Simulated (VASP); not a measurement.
# Si (P6_3/mmc) in VASP: notebook

Si is run at these levels: r2SCAN; tasks: single point.

Program: VASP 6.6.1. These are calculated values, not measurements. Logs are shortened: lines on timing, memory, paths and dates and some standing lists are left out, and cuts for length are marked.

### Step 1. The cell of the first run

The structure is hexagonal, space group P6_3/mmc (No. 194). The conventional cell has a = 2.506 Å, b = 2.506 Å, c = 4.506 Å, α = 90.00°, β = 90.00°, γ = 120.00°. Within 3.3 Å of Si (site symmetry -6m2) lie 12 Si at 2.51 to 2.68 Å.

### Step 2. Single point, r2SCAN (strain -0.0600 x Voigt [1, 1, 0, 0, 0, 0])

POSCAR

```
Si
1.0
    2.5056428588      0.0000000000      0.0000000000
   -1.2528214294      2.1699503686      0.0000000000
    0.0000000000      0.0000000000      4.5062692700
Si
2
Direct
    0.3333333333      0.6666666667      0.2500000000
    0.6666666667      0.3333333333      0.7500000000
```

INCAR.step1

```
PREC     = Accurate       # precision mode
ENCUT    = 520            # plane-wave cutoff, eV
ISMEAR   = 0              # smearing method
SIGMA    = 0.15           # smearing width, eV
LREAL    = F              # projectors in reciprocal space
LASPH    = T              # aspherical terms in the spheres
NELM     = 80             # most SCF steps
NBANDS   = 11             # bands
GGA      = PE             # functional
ALGO     = Normal         # electronic algorithm
EDIFF    = 1E-4           # SCF threshold, eV
LWAVE    = T              # write WAVECAR
LCHARG   = F              # write CHGCAR
```

INCAR.step2

```
PREC     = Accurate       # precision mode
ENCUT    = 520            # plane-wave cutoff, eV
EDIFF    = 1E-6           # SCF threshold, eV
ISMEAR   = 0              # smearing method
SIGMA    = 0.15           # smearing width, eV
LREAL    = F              # projectors in reciprocal space
LASPH    = T              # aspherical terms in the spheres
NELM     = 80             # most SCF steps
ALGO     = Normal         # electronic algorithm
ISIF     = 2              # what is computed and relaxed
LWAVE    = F              # write WAVECAR
LCHARG   = F              # write CHGCAR
METAGGA  = R2SCAN         # meta-GGA
LMIXTAU  = T            
NBANDS   = 11             # bands
ISTART   = 1
```

KPOINTS

```
Automatic mesh
0
Gamma
  24 24 10
```

Potentials or basis: VASP PAW PBE potentials, release 64 (Si).

Started as:

```
$ cat potpaw_PBE.64/Si/POTCAR > POTCAR
$ cp INCAR.step1 INCAR
$ mpirun -np 1 vasp_std > vasp.out
$ cp INCAR.step2 INCAR
$ mpirun -np 1 vasp_std > vasp.out
```

OUTCAR:

```text
PREC = Accurate
   ENCUT = 520
   EDIFF = 1E-6
   ISMEAR = 0
   LREAL = F
   LASPH = T
   NELM = 80
   ISIF = 2
   METAGGA = R2SCAN
   ISTART = 1

 ion  position               nearest neighbor table
   1  0.333  0.667  0.250-   2 2.68   2 2.68   2 2.68   2 2.68   2 2.68   2 2.68
   2  0.667  0.333  0.750-   1 2.68   1 2.68   1 2.68   1 2.68   1 2.68   1 2.68

  LATTYP: Found a hexagonal cell.
 ALAT       =     2.5056428588
 C/A-ratio  =     1.7984483520

  Lattice vectors:

 A1 = (   2.5056428588,   0.0000000000,   0.0000000000)
 A2 = (  -1.2528214294,   2.1699503686,   0.0000000000)
 A3 = (   0.0000000000,   0.0000000000,   4.5062692700)

Analysis of symmetry for initial positions (statically):
=====================================================================
 Subroutine PRICEL returns:
 Original cell was already a primitive cell.

 Routine SETGRP: Setting up the symmetry group for a
 hexagonal supercell.

 Subroutine GETGRP returns: Found 24 space group operations
 (whereof 12 operations were pure point group operations)
 out of a pool of 24 trial point group operations.

The static configuration has the point symmetry D_3d.
 The point group associated with its full space group is D_6h.

Analysis of symmetry for dynamics (positions and initial velocities):
=====================================================================
 Subroutine PRICEL returns:
 Original cell was already a primitive cell.

 Routine SETGRP: Setting up the symmetry group for a
 hexagonal supercell.

 Subroutine GETGRP returns: Found 24 space group operations
 (whereof 12 operations were pure point group operations)
 out of a pool of 24 trial point group operations.

The dynamic configuration has the point symmetry D_3d.
 The point group associated with its full space group is D_6h.

 Subroutine INISYM returns: Found 24 space group operations
 (whereof 12 operations are pure point group operations),
 and found     1 'primitive' translations

----------------------------------------------------------------------------------------

                                     Primitive cell

  volume of cell :      24.5011

  direct lattice vectors                    reciprocal lattice vectors
     2.505642859  0.000000000  0.000000000     0.399099176  0.230420017  0.000000000
    -1.252821429  2.169950369  0.000000000     0.000000000  0.460840033  0.000000000
     0.000000000  0.000000000  4.506269270     0.000000000  0.000000000  0.221913059

  length of vectors
     2.505642859  2.505642859  4.506269270     0.460840033  0.460840033  0.221913059

  position of ions in fractional coordinates (direct lattice)
     0.333333333  0.666666667  0.250000000
     0.666666667  0.333333333  0.750000000

  ion indices of the primitive-cell ions
   primitive index   ion index
                 1           1
                 2           2

----------------------------------------------------------------------------------------

 KPOINTS: Automatic mesh

Automatic generation of k-mesh.
 Grid dimensions read from file:
 generate k-points for:   24   24   10

 Generating k-lattice:

  Cartesian coordinates                     Fractional coordinates (reciprocal lattice)
     0.016629132  0.009600834  0.000000000     0.041666667  0.000000000  0.000000000
     0.000000000  0.019201668  0.000000000     0.000000000  0.041666667  0.000000000
     0.000000000  0.000000000  0.022191306     0.000000000  0.000000000  0.100000000

  Length of vectors
     0.019201668  0.019201668  0.022191306

  Shift w.r.t. Gamma in fractional coordinates (k-lattice)
     0.000000000  0.000000000  0.000000000

 Subroutine IBZKPT returns following result:
 ===========================================

 Found    366 irreducible k-points:

 Following reciprocal coordinates:
            Coordinates               Weight
  0.000000  0.000000  0.000000      1.000000
  0.041667 -0.000000  0.000000      6.000000
  0.083333  0.000000  0.000000      6.000000
  0.125000  0.000000  0.000000      6.000000
  0.166667 -0.000000  0.000000      6.000000
  0.208333  0.000000  0.000000      6.000000
[... 16 lines left out ...]
  0.416667  0.041667  0.000000     12.000000
  0.458333  0.041667  0.000000     12.000000
 [... further k-points ...]
   k-points           NKPTS =    366   k-points in BZ     NKDIM =    366   number of bands    NBANDS=     11
   number of dos      NEDOS =    301   number of ions     NIONS =      2
   total plane-waves  NPLWV =  14400
   dimension x,y,z NGX =    20 NGY =   20 NGZ =   36
   dimension x,y,z NGXF=    40 NGYF=   40 NGZF=   72
   ions per type =               2
   NGX,Y,Z   is equivalent  to a cutoff of  13.27, 13.27, 13.28 a.u.
   NGXF,Y,Z  is equivalent  to a cutoff of  26.54, 26.54, 26.56 a.u.
 SYSTEM =  unknown system
   PREC   = accura    normal or accurate (medium, high low for compatibility)
   ISTART =      1    job   : 0-new  1-cont  2-samecut
   ICHARG =      0    charge: 1-file 2-atom 10-const
   ISPIN  =      1    spin polarized calculation?
   LNONCOLLINEAR =      F non collinear calculations
   LSORBIT =      F    spin-orbit coupling
   LASPH  =      T    aspherical Exc in radial PAW
   ENCUT  =  520.0 eV  38.22 Ry    6.18 a.u.   4.66  4.66  8.38*2*pi/ulx,y,z
   NELM   =     80;   NELMIN=  2; NELMDL=  0     # of ELM steps
   EDIFF  = 0.1E-05   stopping-criterion for ELM
   LREAL  =      F    real-space projection
   EDIFFG = 0.1E-04   stopping-criterion for IOM
   NSW    =      0    number of steps for IOM
   IBRION =     -1    ionic relax: 0-MD 1-quasi-New 2-CG
   NFREE  =      0    steps in history (QN), initial steepest desc. (CG)
   ISIF   =      2    stress and relaxation
   ISYM   =      2    0-nonsym 1-usesym 2-fastsym
   POTIM  = 0.5000    time-step for ionic-motion
   TEBEG  =    0.0;   TEEND  =   0.0 temperature during run
   PSTRESS=    0.0 pullay stress
   NELECT =       8.0000    total number of electrons
   NUPDOWN=      -1.0000    fix difference up-down
   EMIN   =  10.00;   EMAX   =-10.00  energy-range for DOS
   EFERMI =   0.00;   METHOD = LEGACY
   ISMEAR =     0;   SIGMA  =   0.15  broadening in eV -4-tet -1-fermi 0-gaus
   EFERMI_NEDOS =   21; number of points for ismear=-14 and -15
   IALGO  =     38    algorithm
   IMIX   =      4    mixing-type and parameters
     AMIX     =   0.40;   BMIX     =  1.00
     AMIX_MAG =   1.60;   BMIX_MAG =  1.00
  volume/ion in A,a.u.               =      12.25        82.67
  Fermi-wavevector in a.u.,A,eV,Ry     =   1.127309  2.130304 17.290617  1.270825
  Thomas-Fermi vector in A             =   2.263994
   LORBIT       =      0    0 simple, 1 ext, 2 COOP (PROOUT), +10 PAW based schemes
   METAGGA = R2SCAN    functional components
   LHFCALC =     F    Hartree Fock is set to
   AEXX    =    0.0000 exact exchange contribution
   IVDW    =     0    specifies the selected vdW correction
   LEPSILON=     F    determine dielectric tensor
   LRPA    =     F    only Hartree local field effects (RPA)
 non-spin polarized calculation
 Gauss-broadening in eV      SIGMA  =   0.15
  energy-cutoff  :      520.00
  volume of cell :       24.50
 maximum number of plane-waves:       681
 NGX is ok and might be reduce to    20
   NGX =  9   NGY =  9   NGZ = 17

 number of electron       8.0000001 magnetization

 Free energy of the ion-electron system (eV)
  ---------------------------------------------------
  ext. energy  EPLUGINS =         0.00000000
  ---------------------------------------------------
  free energy    TOTEN  =       -16.00973325 eV

  energy without entropy =      -16.00346380  energy(sigma->0) =      -16.00659852

 E-fermi :  12.5588     XC(G=0): -12.6935

 val. band max:       12.5517729588   @ k =   0.1250   0.0417   0.5000
 cond. band min:      12.5801254865   @ k =   0.4167   0.1667   0.3000
 fundamental gap:      0.0283525276
 Fermi energy:        12.5588199017

 k-point     1 :       0.0000    0.0000    0.0000
  band No.  band energies     occupation
      1      -4.5191      2.00000
      2       2.4795      2.00000
      3       3.4030      2.00000
      4      23.2054      0.00000
      5      23.5692      0.00000
      6      24.7531      0.00000
      7      24.7531      0.00000
      8      25.2399      0.00000
      9      25.2399      0.00000
     10      29.3915      0.00000
     11      29.6446      0.00000

 k-point     2 :       0.0417   -0.0000    0.0000
  band No.  band energies     occupation
      1      -4.4623      2.00000
      2       2.5347      2.00000
      3       3.4571      2.00000
      4      22.8868      0.00000
      5      23.6038      0.00000
      6      23.6769      0.00000
      7      23.8545      0.00000
      8      25.7328      0.00000
      9      26.2351      0.00000
     10      28.5116      0.00000
     11      28.8172      0.00000

 k-point     3 :       0.0833    0.0000    0.0000
  band No.  band energies     occupation
      1      -4.2919      2.00000
      2       2.7001      2.00000
      3       3.6193      2.00000
      4      21.2104      0.00000
      5      22.8475      0.00000
      6      23.3082      0.00000
      7      23.7001      0.00000
      8      25.4368      0.00000
      9      27.1837      0.00000
     10      27.5201      0.00000
     11      27.9224      0.00000

 k-point     4 :       0.1250    0.0000    0.0000
  band No.  band energies     occupation
      1      -4.0083      2.00000
      2       2.9748      2.00000
      3       3.8896      2.00000
      4      19.1920      0.00000
      5      21.9299      0.00000
      6      23.0711      0.00000
      7      23.8162      0.00000
      8      24.2990      0.00000
      9      26.3730      0.00000
     10      27.0791      0.00000
     11      27.2228      0.00000
[... 239 lines left out ...]
 k-point    22 :       0.3750    0.0417    0.0000
  band No.  band energies     occupation
      1       0.5802      2.00000
      2       6.5770      2.00000
      3       8.0690      2.00000
      4       8.2888      2.00000
      5      13.7753      0.00000
      6      14.9164      0.00000
      7      17.3714      0.00000
      8      21.5456      0.00000
      9      23.0644      0.00000
     10      25.0060      0.00000
     11      26.7290      0.00000

 k-point    23 :       0.4167    0.0417    0.0000
  band No.  band energies     occupation
      1       1.6796      2.00000
      2       5.5022      2.00000
      3       8.6583      2.00000
      4       9.3245      2.00000
      5      12.4080      1.84489
      6      13.4625      0.00000
      7      17.1601      0.00000
      8      21.3638      0.00000
      9      22.8946      0.00000
     10      24.8069      0.00000
     11      26.7010      0.00000

 k-point    24 :       0.4583    0.0417    0.0000
  band No.  band energies     occupation
      1       2.8754      2.00000
      2       4.1681      2.00000
      3       9.6072      2.00000
      4      10.3287      2.00000
      5      11.2190      2.00000
      6      12.2484      1.99657
      7      17.0556      0.00000
      8      21.2716      0.00000
      9      22.8095      0.00000
     10      24.7050      0.00000
     11      26.6813      0.00000

 [... further k-points ...]
[... 5 lines left out ...]
  --------------------------------------------------------------------------------------
  -------------------------------------------------------------------------------------
  Total        2.6186133      2.6186133      1.4776478      0.0000000      0.0000000      0.0000000
  in kB      171.2363033    171.2363033     96.6263142      0.0000000      0.0000000      0.0000000
  external PRESSURE =     146.3663069 kB  Pullay stress =       0.0000000 kB

 VOLUME and BASIS-vectors are now :
 -----------------------------------------------------------------------------
  energy-cutoff  :      520.00
  volume of cell :       24.50
      direct lattice vectors                 reciprocal lattice vectors
     2.505642859  0.000000000  0.000000000     0.399099176  0.230420017  0.000000000
    -1.252821429  2.169950369  0.000000000     0.000000000  0.460840033  0.000000000
     0.000000000  0.000000000  4.506269270     0.000000000  0.000000000  0.221913059

 POSITION                                       TOTAL-FORCE (eV/Angst)
 -----------------------------------------------------------------------------------
     -0.00000      1.44663      1.12657         0.000000      0.000000      0.000000
      1.25282      0.72332      3.37970        -0.000000      0.000000      0.000000
 -----------------------------------------------------------------------------------
    total drift:                               -0.000000      0.000000     -0.000000

  FREE ENERGIE OF THE ION-ELECTRON SYSTEM (eV)
  ---------------------------------------------------
  free  energy   TOTEN  =       -16.0097332541 eV

  energy  without entropy=      -16.0034637959  energy(sigma->0) =      -16.00659852
```

Wall time 3.6 min (1 thread of Intel Xeon Platinum 8259CL at 2.50GHz (Skylake/Cascade Lake), shared host); peak memory 0.2 GiB.

Results:

- Free energy: -16.0097 eV
- Pressure: 14.6 GPa
- Band gap on the k mesh: zero (band 4 reaches 23.21 eV, above the bottom of band 5 at 8.92 eV)

Levels at points of the mesh, in eV from the Fermi level:
| k point | band 2 | band 3 | band 4 | band 5 | band 6 | band 7 |
| --- | --- | --- | --- | --- | --- | --- |
| (0.00, 0.00, 0.00) | -10.08 | -9.16 | 10.65 | 11.01 | 12.19 | 12.19 |
| (0.50, 0.00, 0.00) | -9.02 | -2.73 | -2.03 | -1.65 | -0.61 | 5.46 |
| (0.00, 0.00, 0.50) | -15.20 | -0.65 | -0.65 | 13.63 | 13.63 | 13.63 |
| (0.50, 0.00, 0.50) | -7.74 | -6.69 | -6.69 | 6.31 | 6.31 | 6.69 |

Caveat: the cell differs from its parent crystal (strain -0.0600 x Voigt [1, 1, 0, 0, 0, 0]); the PAW data sets were made with another functional, which shifts forces and pressure a little.

[end of part 1 of 2]
